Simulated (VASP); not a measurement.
# WSeS in VASP: notebook

The runs below take WSeS through single point, with PBEsol, PBE.

Everything below comes from runs of VASP 6.6.1. Logs are shortened: lines on timing, memory, paths and dates and some standing lists are left out, and cuts for length are marked.

### 1 The cell of the first run

The cell holds a slab with vacuum, 3 atoms: a = 3.207 Å, b = 3.207 Å, c = 30.299 Å, α = 90.00°, β = 90.00°, γ = 120.00°.

### 2 Single point, PBEsol

The input, INCAR:

```
SYSTEM = WSeS
PREC = Accurate
ENCUT = 400
EDIFF = 1E-6
ISMEAR = 0
SIGMA = 0.02
LREAL = .False.
LASPH = .True.
NELM = 120
ALGO = Normal
ISIF = 2
LWAVE = .False.
LCHARG = .True.
LDIPOL = .True.
IDIPOL = 3
DIPOL = 0.5 0.5 0.438
GGA = PS
LELF = .True.
LVHAR = .True.
LVACPOTAV = .True.
NBANDS = 20
GGA_COMPAT = .False.
NELMDL = -8
```

The input, KPOINTS:

```
Automatic mesh
0
Gamma
  12 12 1
  0 0 0
```

The input, POSCAR:

```
WSeS
1.0
    3.2071087032      0.0000000029      0.0000000000
   -1.6035543541      2.7774376082      0.0000000000
    0.0000000000      0.0000000000     30.2989956620
W Se S
1 1 1
Direct
    0.3333333333      0.6666666667      0.4401604018
    0.6666666667      0.3333333333      0.3838501669
    0.6666666667      0.3333333333      0.4907667431
```

Potentials or basis: VASP PAW PBE potentials, release 64 (W_sv, Se, S).

Command:

```console
cat potpaw_PBE.64/W_sv/POTCAR potpaw_PBE.64/Se/POTCAR potpaw_PBE.64/S/POTCAR > POTCAR
mpirun -np 1 vasp_std > vasp.out
```

OUTCAR:

```text
SYSTEM = WSeS
   PREC = Accurate
   ENCUT = 400
   EDIFF = 1E-6
   ISMEAR = 0
   LREAL = .False.
   LASPH = .True.
   NELM = 120
   ISIF = 2
   GGA = PS
   NELMDL = -8

 ion  position               nearest neighbor table
   1  0.333  0.667  0.440-   3 2.40   3 2.40   3 2.40   2 2.52   2 2.52   2 2.52
   2  0.667  0.333  0.384-   1 2.52   1 2.52   1 2.52
   3  0.667  0.333  0.491-   1 2.40   1 2.40   1 2.40

  LATTYP: Found a hexagonal cell.
 ALAT       =     3.2071087032
 C/A-ratio  =     9.4474489224

  Lattice vectors:

 A1 = (   3.2071087032,   0.0000000029,   0.0000000000)
 A2 = (  -1.6035543541,   2.7774376082,   0.0000000000)
 A3 = (   0.0000000000,   0.0000000000,  30.2989956620)

Analysis of symmetry for initial positions (statically):
=====================================================================
 Subroutine PRICEL returns:
 Original cell was already a primitive cell.

 Routine SETGRP: Setting up the symmetry group for a
 hexagonal supercell.

 Subroutine GETGRP returns: Found  6 space group operations
 (whereof  6 operations were pure point group operations)
 out of a pool of 24 trial point group operations.

The static configuration has the point symmetry C_3v.

Analysis of symmetry for dynamics (positions and initial velocities):
=====================================================================
 Subroutine PRICEL returns:
 Original cell was already a primitive cell.

 Routine SETGRP: Setting up the symmetry group for a
 hexagonal supercell.

 Subroutine GETGRP returns: Found  6 space group operations
 (whereof  6 operations were pure point group operations)
 out of a pool of 24 trial point group operations.

The dynamic configuration has the point symmetry C_3v.

 Subroutine INISYM returns: Found  6 space group operations
 (whereof  6 operations are pure point group operations),
 and found     1 'primitive' translations

----------------------------------------------------------------------------------------

                                     Primitive cell

  volume of cell :     269.8896

  direct lattice vectors                    reciprocal lattice vectors
     3.207108703  0.000000003  0.000000000     0.311807329  0.180022046  0.000000000
    -1.603554354  2.777437608  0.000000000    -0.000000000  0.360044091  0.000000000
     0.000000000  0.000000000 30.298995662     0.000000000  0.000000000  0.033004394

  length of vectors
     3.207108703  3.207108703 30.298995662     0.360044091  0.360044091  0.033004394

[... 79 lines left out ...]
   NSW    =      0    number of steps for IOM
   IBRION =     -1    ionic relax: 0-MD 1-quasi-New 2-CG
   NFREE  =      0    steps in history (QN), initial steepest desc. (CG)
   ISIF   =      2    stress and relaxation
   ISYM   =      2    0-nonsym 1-usesym 2-fastsym
   POTIM  = 0.5000    time-step for ionic-motion
   TEBEG  =    0.0;   TEEND  =   0.0 temperature during run
   PSTRESS=    0.0 pullay stress
   NELECT =      26.0000    total number of electrons
   NUPDOWN=      -1.0000    fix difference up-down
   EMIN   =  10.00;   EMAX   =-10.00  energy-range for DOS
   EFERMI =   0.00;   METHOD = LEGACY
   ISMEAR =     0;   SIGMA  =   0.02  broadening in eV -4-tet -1-fermi 0-gaus
   EFERMI_NEDOS =   21; number of points for ismear=-14 and -15
   IALGO  =     38    algorithm
   IMIX   =      4    mixing-type and parameters
     AMIX     =   0.40;   BMIX     =  1.00
     AMIX_MAG =   1.60;   BMIX_MAG =  1.00
  volume/ion in A,a.u.               =      89.96       607.10
  Fermi-wavevector in a.u.,A,eV,Ry     =   0.750477  1.418195  7.663009  0.563215
  Thomas-Fermi vector in A             =   1.847236
   LORBIT       =      0    0 simple, 1 ext, 2 COOP (PROOUT), +10 PAW based schemes
   GGA     = PS    functional components
   LHFCALC =     F    Hartree Fock is set to
   AEXX    =    0.0000 exact exchange contribution
   IVDW    =     0    specifies the selected vdW correction
   LEPSILON=     F    determine dielectric tensor
   LRPA    =     F    only Hartree local field effects (RPA)
 non-spin polarized calculation
 Gauss-broadening in eV      SIGMA  =   0.02
  energy-cutoff  :      400.00
  volume of cell :      269.89
 maximum number of plane-waves:      4948
 NGX is ok and might be reduce to    24
   NGX = 11   NGY = 11   NGZ = 99

 dipolmoment           0.000000      0.000000     -0.000001 electrons x Angstroem

 number of electron      26.0000001 magnetization

 dipolmoment           0.000000      0.000000      0.033397 electrons x Angstroem

 Free energy of the ion-electron system (eV)
  ---------------------------------------------------
  ext. energy  EPLUGINS =         0.00000000
  ---------------------------------------------------
  free energy    TOTEN  =       -24.21272647 eV

  energy without entropy =      -24.21272647  energy(sigma->0) =      -24.21272647

 E-fermi :  -2.6795     XC(G=0):  -2.6479

 val. band max:       -2.9823776157   @ k =   0.3333   0.3333   0.0000
 cond. band min:      -1.1555822621   @ k =   0.1667   0.1667   0.0000
 fundamental gap:      1.8267953536
 Fermi energy:        -2.6795076996

 k-point     1 :       0.0000    0.0000    0.0000
  band No.  band energies     occupation
      1     -76.8764      2.00000
      2     -41.1499      2.00000
      3     -40.9751      2.00000
      4     -40.9751      2.00000
      5     -17.9048      2.00000
      6     -16.3317      2.00000
[... 426 lines left out ...]
     19       3.9147      0.00000
     20       6.1876      0.00000

------------------------ aborting loop because EDIFF is reached ----------------------------------------

  FORCE on cell =-STRESS in cart. coord.  units (eV):
  Direction    XX          YY          ZZ          XY          YZ          ZX
  --------------------------------------------------------------------------------------
  -------------------------------------------------------------------------------------
  Total        0.0809680      0.0809680      0.1195457      0.0000000      0.0000000     -0.0000000
  in kB        0.4806597      0.4806597      0.7096728      0.0000000      0.0000000     -0.0000000
  external PRESSURE =       0.5569974 kB  Pullay stress =       0.0000000 kB

 VOLUME and BASIS-vectors are now :
 -----------------------------------------------------------------------------
  energy-cutoff  :      400.00
  volume of cell :      269.89
      direct lattice vectors                 reciprocal lattice vectors
     3.207108703  0.000000003  0.000000000     0.311807329  0.180022046  0.000000000
    -1.603554354  2.777437608  0.000000000    -0.000000000  0.360044091  0.000000000
     0.000000000  0.000000000 30.298995662     0.000000000  0.000000000  0.033004394

 POSITION                                       TOTAL-FORCE (eV/Angst)
 -----------------------------------------------------------------------------------
     -0.00000      1.85163     13.33642         0.000000      0.000000      0.039191
      1.60355      0.92581     11.63027         0.000000      0.000000     -0.063239
      1.60355      0.92581     14.86974        -0.000000      0.000000      0.024048
 -----------------------------------------------------------------------------------
    total drift:                               -0.000000     -0.000000     -0.000041

  FREE ENERGIE OF THE ION-ELECTRON SYSTEM (eV)
  ---------------------------------------------------
  free  energy   TOTEN  =       -24.2127264683 eV

  energy  without entropy=      -24.2127264683  energy(sigma->0) =      -24.21272647

 vacuum level on the upper side and lower side of the slab         2.803         2.125
```

stdout:

```text
POSCAR found type information on POSCAR W SeS
 POSCAR found :  3 types and       3 ions
 scaLAPACK will be used
 -----------------------------------------------------------------------------
[... 23 lines left out ...]
|     Did not find any points to average over, which means that no vacuum     |
|     field-free region was found. Please increase the size of  your cell     |
|     in the dimension of the dipole correction to obtain accurate            |
|     workfunction values.                                                    |
|                                                                             |
 -----------------------------------------------------------------------------
```

It took 3 min on 1 thread of Intel Xeon 8481C, shared host; peak memory 0.36 GiB.

What came out:

```yaml
Free_energy: -24.2127 eV
Largest_force: 0.063 eV/Å
Band_gap_on_the_k_mesh: 1.83 eV
```

Forces in eV/Å, atoms in the order of the input:
```
W    0.000  0.000  0.039
Se   0.000  0.000 -0.063
S    0.000  0.000  0.024
```

Levels at points of the mesh, in eV from the valence-band top:
| k point | band 10 | band 11 | band 12 | band 13 | band 14 | band 15 | band 16 | band 17 |
| --- | --- | --- | --- | --- | --- | --- | --- | --- |
| (0.00, 0.00, 0.00) | -2.30 | -1.22 | -1.22 | -0.14 | 3.04 | 3.04 | 3.32 | 3.32 |
| (0.50, 0.00, 0.00) | -3.23 | -2.17 | -0.94 | -0.93 | 2.79 | 3.08 | 3.92 | 4.73 |

Caveat: the PAW data sets were made with another functional, which shifts forces and pressure a little; spin-orbit coupling is left out, which moves the levels of the heavy elements.

### 3 Single point, PBE

This run uses another cell than the first one.

The input, INCAR:

```
  PREC = Accurate
  ENCUT = 400
  EDIFF = 1E-6
  ISMEAR = 0
  SIGMA = 0.05
  LREAL = False
  LASPH = True
  NELM = 120
  ALGO = Normal
  ISIF = 2
  LWAVE = False
  LCHARG = False
  LDIPOL = True
  IDIPOL = 3
  DIPOL = 0.5 0.5 0.501
  GGA = PE
  NBANDS = 20
  GGA_COMPAT = False
  NELMDL = -8
```

The input, KPOINTS:

```
regular mesh
0
Gamma
  12 12 1
```

The input, POSCAR:

```
WSeS
1.0
    3.2481130300      0.0000000000      0.0000000000
   -1.6240565200      2.8129484000      0.0000000000
    0.0000000000      0.0000000000     26.4471193390
W Se S
1 1 1
Direct
    0.3333333300      0.6666666700      0.5032394212
    0.6666666700      0.3333333300      0.4390565069
    0.6666666700      0.3333333300      0.5609434931
```

Potentials or basis: VASP PAW PBE potentials, release 64 (W_sv, Se, S).

Command:

```console
cat potpaw_PBE.64/W_sv/POTCAR potpaw_PBE.64/Se/POTCAR potpaw_PBE.64/S/POTCAR > POTCAR
mpirun -np 1 vasp_std > vasp.out
```

OUTCAR:

```text
PREC = Accurate
   ENCUT = 400
   EDIFF = 1E-6
   ISMEAR = 0
   LREAL = False
   LASPH = True
   NELM = 120
   ISIF = 2
   GGA = PE
   NELMDL = -8

 ion  position               nearest neighbor table
   1  0.333  0.667  0.503-   3 2.42   3 2.42   3 2.42   2 2.53   2 2.53   2 2.53
   2  0.667  0.333  0.439-   1 2.53   1 2.53   1 2.53
   3  0.667  0.333  0.561-   1 2.42   1 2.42   1 2.42

  LATTYP: Found a hexagonal cell.
 ALAT       =     3.2481130300
 C/A-ratio  =     8.1423026523

  Lattice vectors:

 A1 = (   3.2481130300,   0.0000000000,   0.0000000000)
 A2 = (  -1.6240565200,   2.8129484000,   0.0000000000)
 A3 = (   0.0000000000,   0.0000000000,  26.4471193390)

Analysis of symmetry for initial positions (statically):
=====================================================================
 Subroutine PRICEL returns:
 Original cell was already a primitive cell.

 Routine SETGRP: Setting up the symmetry group for a
 hexagonal supercell.

 Subroutine GETGRP returns: Found  6 space group operations
 (whereof  6 operations were pure point group operations)
 out of a pool of 24 trial point group operations.

The static configuration has the point symmetry C_3v.

Analysis of symmetry for dynamics (positions and initial velocities):
=====================================================================
 Subroutine PRICEL returns:
 Original cell was already a primitive cell.

 Routine SETGRP: Setting up the symmetry group for a
 hexagonal supercell.

 Subroutine GETGRP returns: Found  6 space group operations
 (whereof  6 operations were pure point group operations)
 out of a pool of 24 trial point group operations.

The dynamic configuration has the point symmetry C_3v.

 Subroutine INISYM returns: Found  6 space group operations
 (whereof  6 operations are pure point group operations),
 and found     1 'primitive' translations

----------------------------------------------------------------------------------------

                                     Primitive cell

  volume of cell :     241.6414

[... 110 lines left out ...]
   LHFCALC =     F    Hartree Fock is set to
   AEXX    =    0.0000 exact exchange contribution
   IVDW    =     0    specifies the selected vdW correction
   LEPSILON=     F    determine dielectric tensor
   LRPA    =     F    only Hartree local field effects (RPA)
 non-spin polarized calculation
 Gauss-broadening in eV      SIGMA  =   0.05
  energy-cutoff  :      400.00
  volume of cell :      241.64
 maximum number of plane-waves:      4419
 NGX is ok and might be reduce to    24
   NGX = 11   NGY = 11   NGZ = 87

 dipolmoment           0.000000      0.000000     -0.000019 electrons x Angstroem

 number of electron      26.0000002 magnetization

 dipolmoment           0.000000      0.000000      0.035055 electrons x Angstroem

 Free energy of the ion-electron system (eV)
  ---------------------------------------------------
  ext. energy  EPLUGINS =         0.00000000
  ---------------------------------------------------
  free energy    TOTEN  =       -22.61245263 eV

  energy without entropy =      -22.61245263  energy(sigma->0) =      -22.61245263

 E-fermi :  -2.4027     XC(G=0):  -2.9761

 val. band max:       -2.6520966967   @ k =   0.3333   0.3333   0.0000
 cond. band min:      -0.9706736669   @ k =   0.3333   0.3333   0.0000
 fundamental gap:      1.6814230298
 Fermi energy:        -2.4027257046

 k-point     1 :       0.0000    0.0000    0.0000
  band No.  band energies     occupation
      1     -76.6574      2.00000
      2     -40.8917      2.00000
      3     -40.7652      2.00000
      4     -40.7652      2.00000
      5     -17.4349      2.00000
      6     -15.8965      2.00000
[... 426 lines left out ...]
     19       4.1337      0.00000
     20       6.4713      0.00000

------------------------ aborting loop because EDIFF is reached ----------------------------------------

 vacuum level on the upper side and lower side of the slab       (xc-potential included)         0.332        -0.348

  FORCE on cell =-STRESS in cart. coord.  units (eV):
  Direction    XX          YY          ZZ          XY          YZ          ZX
  --------------------------------------------------------------------------------------
  -------------------------------------------------------------------------------------
  Total        0.4880273      0.4880273      0.9371129     -0.0000000     -0.0000000      0.0000000
  in kB        3.2358132      3.2358132      6.2134273     -0.0000000     -0.0000000      0.0000000
  external PRESSURE =       4.2283512 kB  Pullay stress =       0.0000000 kB

 VOLUME and BASIS-vectors are now :
 -----------------------------------------------------------------------------
  energy-cutoff  :      400.00
  volume of cell :      241.64
      direct lattice vectors                 reciprocal lattice vectors
     3.248113030  0.000000000  0.000000000     0.307871060  0.177749440  0.000000000
    -1.624056520  2.812948400  0.000000000     0.000000000  0.355498878  0.000000000
     0.000000000  0.000000000 26.447119339     0.000000000  0.000000000  0.037811301

 POSITION                                       TOTAL-FORCE (eV/Angst)
 -----------------------------------------------------------------------------------
     -0.00000      1.87530     13.30923         0.000000      0.000000      0.100740
      1.62406      0.93765     11.61178        -0.000000      0.000000     -0.346402
      1.62406      0.93765     14.83534        -0.000000     -0.000000      0.245662
 -----------------------------------------------------------------------------------
    total drift:                                0.000005     -0.000003     -0.000267

  FREE ENERGIE OF THE ION-ELECTRON SYSTEM (eV)
  ---------------------------------------------------
  free  energy   TOTEN  =       -22.6124526281 eV

  energy  without entropy=      -22.6124526281  energy(sigma->0) =      -22.61245263

 vacuum level on the upper side and lower side of the slab         3.111         2.416
```

It took 2.2 min on 1 thread of Intel Xeon 8481C, shared host; peak memory 0.34 GiB.

Results:

```yaml
Free_energy: -22.6125 eV
Largest_force: 0.346 eV/Å
Band_gap_on_the_k_mesh: 1.68 eV
```

Forces in eV/Å, atoms in the order of the input:
```
W    0.000  0.000  0.101
Se   0.000  0.000 -0.346
S    0.000  0.000  0.246
```

Levels at points of the mesh, in eV from the valence-band top:
```tsv
k point	band 11	band 12	band 13	band 14	band 15	band 16
(0.00, 0.00, 0.00)	-1.32	-1.32	-0.03	2.93	2.93	3.20
(0.50, 0.00, 0.00)	-2.09	-1.05	-0.90	2.63	2.99	3.87
```

Caveat: spin-orbit coupling is left out, which moves the levels of the heavy elements.

(Continued in part 2 of 2.)
